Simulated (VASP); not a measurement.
# Cs (Fm-3m) in VASP: a series of runs

The runs below take Cs through single point, with r2SCAN.

All numbers are computed with VASP 6.6.1; they aren't measurements. Logs are shortened: lines on timing, memory, paths and dates and some standing lists are left out, and cuts for length are marked.

### Step 1. The cell of the first run

The structure is cubic, space group Fm-3m (No. 225). The conventional cell has a = 7.652 Å, b = 7.652 Å, c = 7.652 Å, α = 90.00°, β = 90.00°, γ = 90.00°.

This isn't the form of Cs at room conditions, which is bcc.

### Step 2. Single point, r2SCAN (112.01 Å³/atom)

Input file POSCAR:

```
Cs
1.0
    0.0000000000      3.8260131737      3.8260131737
    3.8260131737      0.0000000000      3.8260131737
    3.8260131737      3.8260131737      0.0000000000
Cs
1
Direct
    0.0000000000      0.0000000000      0.0000000000
```

Input file INCAR.step1:

```
ALGO = Normal
EDIFF = 1E-5
ENCUT = 550
GGA = PE
GGA_COMPAT = F
ISMEAR = -1
LASPH = T
LCHARG = F
LREAL = F
LWAVE = T
NBANDS = 10
NELM = 120
PREC = Accurate
SIGMA = 0.05
```

Input file INCAR.step2:

```
ALGO = Normal
EDIFF = 1E-6
ENCUT = 550
GGA_COMPAT = F
ISIF = 2
ISMEAR = -1
ISTART = 1
LASPH = T
LCHARG = T
LELF = T
LMIXTAU = T
LREAL = F
LVHAR = T
LWAVE = F
METAGGA = R2SCAN
NBANDS = 10
NELM = 120
PREC = Accurate
SIGMA = 0.05
```

Input file KPOINTS:

```
k-points
0
Gamma
  12 12 12
```

Potentials or basis: VASP PAW PBE potentials, release 64 (Cs_sv).

The run is started by

```bash
$ cat potpaw_PBE.64/Cs_sv/POTCAR > POTCAR
$ cp INCAR.step1 INCAR
$ mpirun -np 1 vasp_std > vasp.out
$ cp INCAR.step2 INCAR
$ mpirun -np 1 vasp_std > vasp.out
```

OUTCAR:

```text
EDIFF = 1E-6
   ENCUT = 550
   ISIF = 2
   ISMEAR = -1
   ISTART = 1
   LASPH = T
   LREAL = F
   METAGGA = R2SCAN
   NELM = 120
   PREC = Accurate

 ion  position               nearest neighbor table
   1  0.000  0.000  0.000-

  LATTYP: Found a face centered cubic cell.
 ALAT       =     7.6520263474

  Lattice vectors:

 A1 = (   0.0000000000,   3.8260131737,   3.8260131737)
 A2 = (   3.8260131737,   0.0000000000,   3.8260131737)
 A3 = (   3.8260131737,   3.8260131737,   0.0000000000)

Analysis of symmetry for initial positions (statically):
=====================================================================
 Subroutine PRICEL returns:
 Original cell was already a primitive cell.

 Routine SETGRP: Setting up the symmetry group for a
 face centered cubic supercell.

 Subroutine GETGRP returns: Found 48 space group operations
 (whereof 48 operations were pure point group operations)
 out of a pool of 48 trial point group operations.

The static configuration has the point symmetry O_h .

Analysis of symmetry for dynamics (positions and initial velocities):
=====================================================================
 Subroutine PRICEL returns:
 Original cell was already a primitive cell.

 Routine SETGRP: Setting up the symmetry group for a
 face centered cubic supercell.

 Subroutine GETGRP returns: Found 48 space group operations
 (whereof 48 operations were pure point group operations)
 out of a pool of 48 trial point group operations.

The dynamic configuration has the point symmetry O_h .

 Subroutine INISYM returns: Found 48 space group operations
 (whereof 48 operations are pure point group operations),
 and found     1 'primitive' translations

----------------------------------------------------------------------------------------

                                     Primitive cell

  volume of cell :     112.0132

  direct lattice vectors                    reciprocal lattice vectors
     0.000000000  3.826013174  3.826013174    -0.130684338  0.130684338  0.130684338
     3.826013174  0.000000000  3.826013174     0.130684338 -0.130684338  0.130684338
     3.826013174  3.826013174  0.000000000     0.130684338  0.130684338 -0.130684338

  length of vectors
     5.410799720  5.410799720  5.410799720     0.226351914  0.226351914  0.226351914
[... 80 lines left out ...]
   LREAL  =      F    real-space projection
   EDIFFG = 0.1E-04   stopping-criterion for IOM
   NSW    =      0    number of steps for IOM
   IBRION =     -1    ionic relax: 0-MD 1-quasi-New 2-CG
   NFREE  =      0    steps in history (QN), initial steepest desc. (CG)
   ISIF   =      2    stress and relaxation
   ISYM   =      2    0-nonsym 1-usesym 2-fastsym
   POTIM  = 0.5000    time-step for ionic-motion
   TEBEG  =    0.0;   TEEND  =   0.0 temperature during run
   PSTRESS=    0.0 pullay stress
   NELECT =       9.0000    total number of electrons
   NUPDOWN=      -1.0000    fix difference up-down
   EMIN   =  10.00;   EMAX   =-10.00  energy-range for DOS
   EFERMI =   0.00;   METHOD = LEGACY
   ISMEAR =    -1;   SIGMA  =   0.05  broadening in eV -4-tet -1-fermi 0-gaus
   EFERMI_NEDOS =   21; number of points for ismear=-14 and -15
   IALGO  =     38    algorithm
   IMIX   =      4    mixing-type and parameters
     AMIX     =   0.40;   BMIX     =  1.00
     AMIX_MAG =   1.60;   BMIX_MAG =  1.00
  volume/ion in A,a.u.               =     112.01       755.90
  Fermi-wavevector in a.u.,A,eV,Ry     =   0.706425  1.334949  6.789795  0.499036
  Thomas-Fermi vector in A             =   1.792201
   LORBIT       =      0    0 simple, 1 ext, 2 COOP (PROOUT), +10 PAW based schemes
   METAGGA = R2SCAN    functional components
   LHFCALC =     F    Hartree Fock is set to
   AEXX    =    0.0000 exact exchange contribution
   IVDW    =     0    specifies the selected vdW correction
   LEPSILON=     F    determine dielectric tensor
   LRPA    =     F    only Hartree local field effects (RPA)
 non-spin polarized calculation
  energy-cutoff  :      550.00
  volume of cell :      112.01
 maximum number of plane-waves:      3306
 NGX is ok and might be reduce to    42
   NGX = 21   NGY = 21   NGZ = 21

 number of electron       9.0000000 magnetization

 Free energy of the ion-electron system (eV)
  ---------------------------------------------------
  ext. energy  EPLUGINS =         0.00000000
  ---------------------------------------------------
  free energy    TOTEN  =       -25.01328153 eV

  energy without entropy =      -25.00329064  energy(sigma->0) =      -25.00828609

 E-fermi :   0.6177     XC(G=0):  -5.7020

 val. band max:        0.6021175310   @ k =   0.5000   0.2500   0.0833
 cond. band min:       0.6616066807   @ k =   0.5000   0.0000   0.0000
 fundamental gap:      0.0594891497
 Fermi energy:         0.6176918424

 k-point     1 :       0.0000    0.0000    0.0000
  band No.  band energies     occupation
      1     -24.1640      2.00000
      2     -10.5279      2.00000
      3     -10.5279      2.00000
      4     -10.5279      2.00000
      5      -1.1892      2.00000
      6       3.3735      0.00000
      7       3.3735      0.00000
      8       3.3735      0.00000
      9       4.5672      0.00000
     10       4.5672      0.00000
[... 287 lines left out ...]
 k-point    24 :      -0.4167    0.1667    0.0000
  band No.  band energies     occupation
      1     -24.1556      2.00000
      2     -10.6658      2.00000
      3     -10.5752      2.00000
      4     -10.5531      2.00000
      5       0.8908      0.00845
      6       1.3669      0.00000
      7       2.6404      0.00000
      8       3.4138      0.00000
      9       5.0846      0.00000
     10       5.0859      0.00000

 [... further k-points ...]

------------------------ aborting loop because EDIFF is reached ----------------------------------------

  FORCE on cell =-STRESS in cart. coord.  units (eV):
  Direction    XX          YY          ZZ          XY          YZ          ZX
  --------------------------------------------------------------------------------------
  -------------------------------------------------------------------------------------
  Total        0.1559103      0.1559103      0.1559103      0.0000000      0.0000000     -0.0000000
  in kB        2.2300574      2.2300574      2.2300574      0.0000000      0.0000000     -0.0000000
  external PRESSURE =       2.2300574 kB  Pullay stress =       0.0000000 kB

 VOLUME and BASIS-vectors are now :
 -----------------------------------------------------------------------------
  energy-cutoff  :      550.00
  volume of cell :      112.01
      direct lattice vectors                 reciprocal lattice vectors
     0.000000000  3.826013174  3.826013174    -0.130684338  0.130684338  0.130684338
     3.826013174  0.000000000  3.826013174     0.130684338 -0.130684338  0.130684338
     3.826013174  3.826013174  0.000000000     0.130684338  0.130684338 -0.130684338

 POSITION                                       TOTAL-FORCE (eV/Angst)
 -----------------------------------------------------------------------------------
      0.00000      0.00000      0.00000         0.000000      0.000000      0.000000
 -----------------------------------------------------------------------------------
    total drift:                                0.000000     -0.000000     -0.000000

  FREE ENERGIE OF THE ION-ELECTRON SYSTEM (eV)
  ---------------------------------------------------
  free  energy   TOTEN  =       -25.0132815333 eV

  energy  without entropy=      -25.0032906418  energy(sigma->0) =      -25.00828609
```

OSZICAR.step1:

```text
N       E                     dE             d eps       ncg     rms          rms(c)
DAV:   1     0.521252228816E+02    0.52125E+02   -0.30256E+03  1440   0.658E+02
DAV:   2     0.387052332736E+01   -0.48255E+02   -0.47231E+02  1906   0.108E+02
DAV:   3    -0.792685733030E+00   -0.46632E+01   -0.46562E+01  1688   0.401E+01
DAV:   4    -0.853343532881E+00   -0.60658E-01   -0.60645E-01  1830   0.531E+00
DAV:   5    -0.853671320958E+00   -0.32779E-03   -0.32777E-03  1900   0.369E-01    0.127E-01
DAV:   6    -0.853922264550E+00   -0.25094E-03   -0.14212E-03  1918   0.182E-01    0.861E-02
DAV:   7    -0.854642394383E+00   -0.72013E-03   -0.31883E-03  1644   0.283E-01    0.366E-02
DAV:   8    -0.854740555095E+00   -0.98161E-04   -0.12077E-04  1688   0.707E-02    0.434E-03
DAV:   9    -0.854742203199E+00   -0.16481E-05   -0.41372E-06  1288   0.106E-02
   1 F= -.85474220E+00 E0= -.84943577E+00  d E =-.106129E-01
```

Run time: 14 min. Hardware: 1 thread of Intel Xeon 8259CL, shared host; peak memory 0.33 GiB.

What came out:

```yaml
Free_energy: -25.0133 eV
Pressure: 0.2 GPa
Band_gap_on_the_k_mesh: zero (an odd number of electrons rules out a gap without spin polarisation)
```

Levels at points of the mesh, in eV from the Fermi level:
```
           k point  band 3  band 4  band 5  band 6  band 7  band 8
(0.00, 0.00, 0.00)  -11.15  -11.15   -1.81    2.76    2.76    2.76
(0.50, 0.00, 0.00)  -11.17  -11.17    0.04    0.70    2.57    2.57
(0.50, 0.50, 0.00)  -11.20  -11.20    0.25    1.12    1.50    4.43
```

Caveat: the PAW data sets were made with another functional, which shifts forces and pressure a little; spin-orbit coupling is left out, which moves the levels of the heavy elements.

### Step 3. Single point, r2SCAN

This run uses another cell than the first one, of 116.68 Å³/atom.

Input file POSCAR:

```
Cs
1.0
    0.0000000000      3.8784308267      3.8784308267
    3.8784308267      0.0000000000      3.8784308267
    3.8784308267      3.8784308267      0.0000000000
Cs
1
Direct
    0.0000000000      0.0000000000      0.0000000000
```

Input file INCAR.step1:

```
SYSTEM = Cs
PREC = Accurate ; ENCUT = 550
ISMEAR = -1 ; SIGMA = 0.05
LREAL = .FALSE. ; LASPH = .TRUE.
NELM = 120 ; NBANDS = 10
GGA = PE ; ALGO = Normal
EDIFF = 1E-5 ; LWAVE = .TRUE.
LCHARG = .FALSE. ; GGA_COMPAT = .FALSE.
```

Input file INCAR.step2:

```
SYSTEM = Cs
PREC = Accurate ; ENCUT = 550
EDIFF = 1E-6 ; ISMEAR = -1
SIGMA = 0.05 ; LREAL = .FALSE.
LASPH = .TRUE. ; NELM = 120
ALGO = Normal ; ISIF = 2
LWAVE = .FALSE. ; LCHARG = .FALSE.
METAGGA = R2SCAN ; LMIXTAU = .TRUE.
NBANDS = 10 ; ISTART = 1
GGA_COMPAT = .FALSE.
```

Input file KPOINTS:

```
Automatic mesh
0
G
  12 12 12
  0 0 0
```

Potentials or basis: VASP PAW PBE potentials, release 64 (Cs_sv).

The run is started by

```bash
$ cat potpaw_PBE.64/Cs_sv/POTCAR > POTCAR
$ cp INCAR.step1 INCAR
$ mpirun -np 1 vasp_std > vasp.out
$ cp INCAR.step2 INCAR
$ mpirun -np 1 vasp_std > vasp.out
```

Run time: 14 min. Hardware: 1 thread of Intel Xeon 8259CL, shared host; peak memory 0.33 GiB.

The run converged. Its results:

* Free energy: -25.0185 eV
* Pressure: 0.1 GPa
* Band gap on the k mesh: zero (an odd number of electrons rules out a gap without spin polarisation)

Levels at points of the mesh, in eV from the Fermi level:
| k point | band 3 | band 4 | band 5 | band 6 | band 7 | band 8 |
| --- | --- | --- | --- | --- | --- | --- |
| (0.00, 0.00, 0.00) | -11.17 | -11.17 | -1.77 | 2.74 | 2.74 | 2.74 |
| (0.50, 0.00, 0.00) | -11.19 | -11.19 | 0.06 | 0.66 | 2.56 | 2.56 |
| (0.50, 0.50, 0.00) | -11.22 | -11.22 | 0.29 | 1.15 | 1.43 | 4.31 |

Caveat: the PAW data sets were made with another functional, which shifts forces and pressure a little; spin-orbit coupling is left out, which moves the levels of the heavy elements.

The gap in the log of VASP goes by the Fermi energy; the results here count the filled bands.